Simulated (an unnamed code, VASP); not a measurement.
# Yb in VASP and in the unnamed code

```
Yb
1.0
     3.80070    0.00000    0.00000
    -1.90035    3.29150    0.00000
     0.00000    0.00000    6.25554
Yb
2
Direct
  0.66667 0.33333 0.75000
  0.33333 0.66667 0.25000
```

Change from the starting cell: volume scaled by 0.94.

Alike in both runs: task single point; functional PBEsol; k mesh 8 × 8 × 4; occupations fermi-dirac, width 0.05 eV; collinear spin.

|  | VASP | unnamed code |
| --- | --- | --- |
| version | VASP 6.6.1 | unnamed code |
| potentials or method | VASP PAW PBE potentials, release 64 (Yb), cutoff 520 eV | all-electron LAPW, scalar-relativistic |

VASP gave:

* gap on the k mesh at the Fermi level (eV): none
* pressure (GPa): -2.5
* traceless stress, the component that is largest in VASP (GPa): 0.05
* net moment per atom (μB): 0.00

Q: Which values does the unnamed code return?

A: gap on the k mesh at the Fermi level (eV): none; pressure (GPa): -2.8; traceless stress, the component that is largest in VASP (GPa): -0.07; net moment per atom (μB): 0.00.

VASP's potentials were made for PBE, not for PBEsol. A gap of «none» marks a metal or a gap that the smearing closes. The unnamed code ran all-electron here, and VASP with PAW potentials.

Spin-orbit coupling is off throughout. Noted on the unnamed code's run: the open f shell may have settled in a state that isn't the lowest.

How long it took:

|  | VASP | unnamed code |
| --- | --- | --- |
| wall time | not given | 133 s |
| run on | 1 core | 2 threads |
| processor | Intel Xeon Platinum 8259CL (Skylake/Cascade Lake) | AMD EPYC (Zen 3) |
| launch command | `mpirun -np 1 vasp_std > vasp.out` | `dft run input.yaml --threads 2 --pin off --max-ram 6144MiB --backend cpu --events-out ev --progress --plain --runs-dir out` |

Each time is that of a single run on a host shared with other jobs, which can slow it. A run may also have computed things that aren't shown. The unnamed code was a development build.
